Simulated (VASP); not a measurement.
# Yb (Pm-3m) in VASP: single point with PBE

Aim: the single point of Yb with PBE.

Everything below comes from runs of VASP 6.6.1. Logs are shortened: lines on timing, memory, paths and dates and some standing lists are left out, and cuts for length are marked.

### Step 1. The cell of the first run

The structure is cubic, space group Pm-3m (No. 221). Conventional cell: a = 3.454 Å, b = 3.454 Å, c = 3.454 Å, α = 90.00°, β = 90.00°, γ = 90.00°. Within 4.5 Å of Yb (site symmetry m-3m) lie 6 Yb at 3.45 Å.

This isn't the form of Yb at room conditions, which is fcc.

### Step 2. Single point, PBE

File INCAR:

```
SYSTEM = Yb
ALGO = Normal ; EDIFF = 1E-6
ENCUT = 520 ; GGA = PE
ISIF = 2 ; ISMEAR = -1
LASPH = .True. ; LCHARG = .False.
LREAL = .False. ; LWAVE = .False.
NBANDS = 18 ; NELM = 100
PREC = Accurate ; SIGMA = 0.05
```

File KPOINTS:

```
k-points
0
Gamma
  10 10 10
  0 0 0
```

File POSCAR:

```
Yb
1.0
    3.4539966166      0.0000000000      0.0000000000
    0.0000000000      3.4539966166      0.0000000000
    0.0000000000      0.0000000000      3.4539966166
Yb
1
Direct
    0.0000000000      0.0000000000      0.0000000000
```

Potentials or basis: VASP PAW PBE potentials, release 64 (Yb).

Started as:

```sh
$ cat potpaw_PBE.64/Yb/POTCAR > POTCAR
$ mpirun -np 1 vasp_std > vasp.out
```

OUTCAR:

```text
SYSTEM = Yb
   EDIFF = 1E-6
   ENCUT = 520
   GGA = PE
   ISIF = 2
   ISMEAR = -1
   LASPH = .True.
   LREAL = .False.
   NELM = 100
   PREC = Accurate

 ion  position               nearest neighbor table
   1  0.000  0.000  0.000-

  LATTYP: Found a simple cubic cell.
 ALAT       =     3.4539966166

  Lattice vectors:

 A1 = (   3.4539966166,   0.0000000000,   0.0000000000)
 A2 = (   0.0000000000,   3.4539966166,   0.0000000000)
 A3 = (   0.0000000000,   0.0000000000,   3.4539966166)

Analysis of symmetry for initial positions (statically):
=====================================================================
 Subroutine PRICEL returns:
 Original cell was already a primitive cell.

 Routine SETGRP: Setting up the symmetry group for a
 simple cubic supercell.

 Subroutine GETGRP returns: Found 48 space group operations
 (whereof 48 operations were pure point group operations)
 out of a pool of 48 trial point group operations.

The static configuration has the point symmetry O_h .

Analysis of symmetry for dynamics (positions and initial velocities):
=====================================================================
 Subroutine PRICEL returns:
 Original cell was already a primitive cell.

 Routine SETGRP: Setting up the symmetry group for a
 simple cubic supercell.

 Subroutine GETGRP returns: Found 48 space group operations
 (whereof 48 operations were pure point group operations)
 out of a pool of 48 trial point group operations.

The dynamic configuration has the point symmetry O_h .

 Subroutine INISYM returns: Found 48 space group operations
 (whereof 48 operations are pure point group operations),
 and found     1 'primitive' translations

----------------------------------------------------------------------------------------

                                     Primitive cell

  volume of cell :      41.2065

  direct lattice vectors                    reciprocal lattice vectors
     3.453996617  0.000000000  0.000000000     0.289519681  0.000000000  0.000000000
     0.000000000  3.453996617  0.000000000     0.000000000  0.289519681  0.000000000
     0.000000000  0.000000000  3.453996617     0.000000000  0.000000000  0.289519681

  length of vectors
     3.453996617  3.453996617  3.453996617     0.289519681  0.289519681  0.289519681

  position of ions in fractional coordinates (direct lattice)
     0.000000000  0.000000000  0.000000000

  ion indices of the primitive-cell ions
   primitive index   ion index
                 1           1

----------------------------------------------------------------------------------------

 KPOINTS: k-points

Automatic generation of k-mesh.
 Grid dimensions read from file:
 generate k-points for:   10   10   10

 Generating k-lattice:

  Cartesian coordinates                     Fractional coordinates (reciprocal lattice)
     0.028951968  0.000000000  0.000000000     0.100000000  0.000000000  0.000000000
     0.000000000  0.028951968  0.000000000     0.000000000  0.100000000  0.000000000
     0.000000000  0.000000000  0.028951968     0.000000000  0.000000000  0.100000000

  Length of vectors
     0.028951968  0.028951968  0.028951968

  Shift w.r.t. Gamma in fractional coordinates (k-lattice)
     0.000000000  0.000000000  0.000000000

 Subroutine IBZKPT returns following result:
 ===========================================

 Found     56 irreducible k-points:

 Following reciprocal coordinates:
            Coordinates               Weight
  0.000000  0.000000  0.000000      1.000000
  0.100000  0.000000  0.000000      6.000000
  0.200000  0.000000  0.000000      6.000000
  0.300000  0.000000  0.000000      6.000000
  0.400000  0.000000  0.000000      6.000000
  0.500000  0.000000  0.000000      3.000000
[... 16 lines left out ...]
  0.200000  0.100000  0.100000     24.000000
  0.300000  0.100000  0.100000     24.000000
 [... further k-points ...]
   k-points           NKPTS =     56   k-points in BZ     NKDIM =     56   number of bands    NBANDS=     18
   number of dos      NEDOS =    301   number of ions     NIONS =      1
   total plane-waves  NPLWV =  21952
   dimension x,y,z NGX =    28 NGY =   28 NGZ =   28
   dimension x,y,z NGXF=    56 NGYF=   56 NGZF=   56
   ions per type =               1
   NGX,Y,Z   is equivalent  to a cutoff of  13.48, 13.48, 13.48 a.u.
   NGXF,Y,Z  is equivalent  to a cutoff of  26.95, 26.95, 26.95 a.u.
 SYSTEM =  Yb
   PREC   = accura    normal or accurate (medium, high low for compatibility)
   ISTART =      0    job   : 0-new  1-cont  2-samecut
   ICHARG =      2    charge: 1-file 2-atom 10-const
   ISPIN  =      1    spin polarized calculation?
   LNONCOLLINEAR =      F non collinear calculations
   LSORBIT =      F    spin-orbit coupling
   LASPH  =      T    aspherical Exc in radial PAW
   ENCUT  =  520.0 eV  38.22 Ry    6.18 a.u.   6.42  6.42  6.42*2*pi/ulx,y,z
   NELM   =    100;   NELMIN=  2; NELMDL= -5     # of ELM steps
   EDIFF  = 0.1E-05   stopping-criterion for ELM
   LREAL  =      F    real-space projection
   EDIFFG = 0.1E-04   stopping-criterion for IOM
   NSW    =      0    number of steps for IOM
   IBRION =     -1    ionic relax: 0-MD 1-quasi-New 2-CG
   NFREE  =      0    steps in history (QN), initial steepest desc. (CG)
   ISIF   =      2    stress and relaxation
   ISYM   =      2    0-nonsym 1-usesym 2-fastsym
   POTIM  = 0.5000    time-step for ionic-motion
   TEBEG  =    0.0;   TEEND  =   0.0 temperature during run
   PSTRESS=    0.0 pullay stress
   NELECT =      24.0000    total number of electrons
   NUPDOWN=      -1.0000    fix difference up-down
   EMIN   =  10.00;   EMAX   =-10.00  energy-range for DOS
   EFERMI =   0.00;   METHOD = LEGACY
   ISMEAR =    -1;   SIGMA  =   0.05  broadening in eV -4-tet -1-fermi 0-gaus
   EFERMI_NEDOS =   21; number of points for ismear=-14 and -15
   IALGO  =     38    algorithm
   IMIX   =      4    mixing-type and parameters
     AMIX     =   0.40;   BMIX     =  1.00
     AMIX_MAG =   1.60;   BMIX_MAG =  1.00
  volume/ion in A,a.u.               =      41.21       278.08
  Fermi-wavevector in a.u.,A,eV,Ry     =   1.367173  2.583582 25.431477  1.869161
  Thomas-Fermi vector in A             =   2.493248
   LORBIT       =      0    0 simple, 1 ext, 2 COOP (PROOUT), +10 PAW based schemes
   GGA     = PE    functional components
   LHFCALC =     F    Hartree Fock is set to
   AEXX    =    0.0000 exact exchange contribution
   IVDW    =     0    specifies the selected vdW correction
   LEPSILON=     F    determine dielectric tensor
   LRPA    =     F    only Hartree local field effects (RPA)
 non-spin polarized calculation
  energy-cutoff  :      520.00
  volume of cell :       41.21
 maximum number of plane-waves:      1141
 NGX is ok and might be reduce to    28
   NGX = 13   NGY = 13   NGZ = 13

 number of electron      23.9999987 magnetization

 Free energy of the ion-electron system (eV)
  ---------------------------------------------------
  ext. energy  EPLUGINS =         0.00000000
  ---------------------------------------------------
  free energy    TOTEN  =        -3.05432203 eV

  energy without entropy =       -3.03565810  energy(sigma->0) =       -3.04499007

 E-fermi :   0.9397     XC(G=0):  -8.8338

 val. band max:        0.9234968182   @ k =   0.5000   0.3000   0.1000
 cond. band min:       0.9518874586   @ k =   0.4000   0.4000   0.3000
 fundamental gap:      0.0283906404
 Fermi energy:         0.9396563164

 k-point     1 :       0.0000    0.0000    0.0000
  band No.  band energies     occupation
      1     -50.9126      2.00000
      2     -23.1343      2.00000
      3     -23.1343      2.00000
      4     -23.1343      2.00000
      5      -3.6667      2.00000
      6       0.6019      1.99767
[... 10 lines left out ...]
     17       7.2825      0.00000
     18      10.2955      0.00000

 k-point     2 :       0.1000    0.0000    0.0000
  band No.  band energies     occupation
      1     -50.9112      2.00000
      2     -23.1691      2.00000
      3     -23.1314      2.00000
      4     -23.1314      2.00000
      5      -3.4968      2.00000
      6       0.5943      1.99800
[... 10 lines left out ...]
     17       7.3070      0.00000
     18       9.4187      0.00000

 k-point     3 :       0.2000    0.0000    0.0000
  band No.  band energies     occupation
      1     -50.9076      2.00000
      2     -23.2590      2.00000
      3     -23.1238      2.00000
      4     -23.1238      2.00000
      5      -3.0147      2.00000
      6       0.5773      1.99858
[... 10 lines left out ...]
     17       7.3720      0.00000
     18       8.2817      0.00000

 k-point     4 :       0.3000    0.0000    0.0000
  band No.  band energies     occupation
      1     -50.9031      2.00000
      2     -23.3678      2.00000
      3     -23.1144      2.00000
      4     -23.1144      2.00000
      5      -2.2961      2.00000
      6       0.5504      1.99917
[... 10 lines left out ...]
     17       7.4544      0.00000
     18       7.8776      0.00000

 k-point     5 :       0.4000    0.0000    0.0000
  band No.  band energies     occupation
      1     -50.8995      2.00000
      2     -23.4541      2.00000
      3     -23.1068      2.00000
      4     -23.1068      2.00000
      5      -1.4766      2.00000
      6       0.5178      1.99957
[... 10 lines left out ...]
     17       7.5227      0.00000
     18       8.3419      0.00000

 k-point     6 :       0.5000    0.0000    0.0000
  band No.  band energies     occupation
      1     -50.8981      2.00000
      2     -23.4867      2.00000
      3     -23.1038      2.00000
      4     -23.1038      2.00000
      5      -0.9805      2.00000
      6       0.4528      1.99988
[... 10 lines left out ...]
     17       7.5492      0.00000
     18       8.8214      0.00000

 k-point     7 :       0.1000    0.1000    0.0000
  band No.  band energies     occupation
      1     -50.9098      2.00000
      2     -23.1677      2.00000
      3     -23.1645      2.00000
      4     -23.1285      2.00000
      5      -3.3274      2.00000
      6       0.5934      1.99803
[... 10 lines left out ...]
     17       7.0563      0.00000
     18       9.7706      0.00000

 k-point     8 :       0.2000    0.1000    0.0000
  band No.  band energies     occupation
      1     -50.9062      2.00000
      2     -23.2557      2.00000
      3     -23.1580      2.00000
      4     -23.1209      2.00000
      5      -2.8471      2.00000
      6       0.5781      1.99855
[... 10 lines left out ...]
     17       7.0482      0.00000
     18       8.7596      0.00000
[... 229 lines left out ...]
     17       5.5257      0.00000
     18       8.8390      0.00000

 k-point    20 :       0.5000    0.4000    0.0000
  band No.  band energies     occupation
      1     -50.8853      2.00000
      2     -23.4465      2.00000
      3     -23.4109      2.00000
      4     -23.0775      2.00000
      5       0.3022      1.99999
      6       0.5459      1.99924
[... 10 lines left out ...]
     17       5.5285      0.00000
     18       8.8139      0.00000

 k-point    21 :       0.5000    0.5000    0.0000
  band No.  band energies     occupation
      1     -50.8839      2.00000
      2     -23.4423      2.00000
      3     -23.4423      2.00000
      4     -23.0747      2.00000
      5       0.2596      2.00000
      6       0.5433      1.99928
[... 10 lines left out ...]
     17       5.3747      0.00000
     18       8.7854      0.00000

 k-point    22 :       0.1000    0.1000    0.1000
  band No.  band energies     occupation
      1     -50.9085      2.00000
      2     -23.1662      2.00000
      3     -23.1614      2.00000
      4     -23.1614      2.00000
      5      -3.1586      2.00000
      6       0.5971      1.99789
[... 10 lines left out ...]
     17       6.6147      0.00000
     18      10.0391      0.00000

 k-point    23 :       0.2000    0.1000    0.1000
  band No.  band energies     occupation
      1     -50.9049      2.00000
      2     -23.2524      2.00000
      3     -23.1565      2.00000
      4     -23.1536      2.00000
      5      -2.6804      2.00000
      6       0.5814      1.99846
[... 10 lines left out ...]
     17       6.6594      0.00000
     18       9.2131      0.00000

 k-point    24 :       0.3000    0.1000    0.1000
  band No.  band energies     occupation
      1     -50.9004      2.00000
      2     -23.3603      2.00000
      3     -23.1467      2.00000
      4     -23.1438      2.00000
      5      -1.9668      2.00000
      6       0.5536      1.99911
[... 10 lines left out ...]
     17       6.7736      0.00000
     18       8.5383      0.00000

 [... further k-points ...]

------------------------ aborting loop because EDIFF is reached ----------------------------------------

  FORCE on cell =-STRESS in cart. coord.  units (eV):
  Direction    XX          YY          ZZ          XY          YZ          ZX
  --------------------------------------------------------------------------------------
  -------------------------------------------------------------------------------------
  Total       -0.0939851     -0.0939851     -0.0939851     -0.0000000     -0.0000000      0.0000000
  in kB       -3.6542966     -3.6542966     -3.6542966     -0.0000000     -0.0000000      0.0000000
  external PRESSURE =      -3.6542966 kB  Pullay stress =       0.0000000 kB

 VOLUME and BASIS-vectors are now :
 -----------------------------------------------------------------------------
  energy-cutoff  :      520.00
  volume of cell :       41.21
      direct lattice vectors                 reciprocal lattice vectors
     3.453996617  0.000000000  0.000000000     0.289519681  0.000000000  0.000000000
     0.000000000  3.453996617  0.000000000     0.000000000  0.289519681  0.000000000
     0.000000000  0.000000000  3.453996617     0.000000000  0.000000000  0.289519681

 POSITION                                       TOTAL-FORCE (eV/Angst)
 -----------------------------------------------------------------------------------
      0.00000      0.00000      0.00000         0.000000      0.000000      0.000000
 -----------------------------------------------------------------------------------
    total drift:                               -0.000000     -0.000000     -0.000000

  FREE ENERGIE OF THE ION-ELECTRON SYSTEM (eV)
  ---------------------------------------------------
  free  energy   TOTEN  =        -3.0543220317 eV

  energy  without entropy=       -3.0356581028  energy(sigma->0) =       -3.04499007
```

It took 5.2 min on 1 thread of Intel Xeon 8259CL, shared host; peak memory 0.2 GiB.

What came out:

| Item | Value |
| --- | --- |
| Free energy | -3.0543 eV |
| Pressure | -0.4 GPa |
| Band gap on the k mesh | zero (bands 12 and 13 overlap by 0.79 eV) |

Levels at points of the mesh, in eV from the Fermi level:
| k point | band 10 | band 11 | band 12 | band 13 | band 14 | band 15 |
| --- | --- | --- | --- | --- | --- | --- |
| (0.00, 0.00, 0.00) | -0.32 | -0.32 | -0.26 | 0.78 | 0.78 | 6.34 |
| (0.50, 0.00, 0.00) | -0.28 | -0.25 | -0.25 | -0.09 | 1.50 | 3.86 |
| (0.50, 0.50, 0.00) | -0.31 | -0.25 | -0.24 | 0.58 | 2.99 | 2.99 |
| (0.50, 0.50, 0.50) | -0.27 | -0.27 | 0.59 | 0.59 | 0.59 | 5.76 |

Caveat: spin-orbit coupling is left out, which moves the levels of the heavy elements.
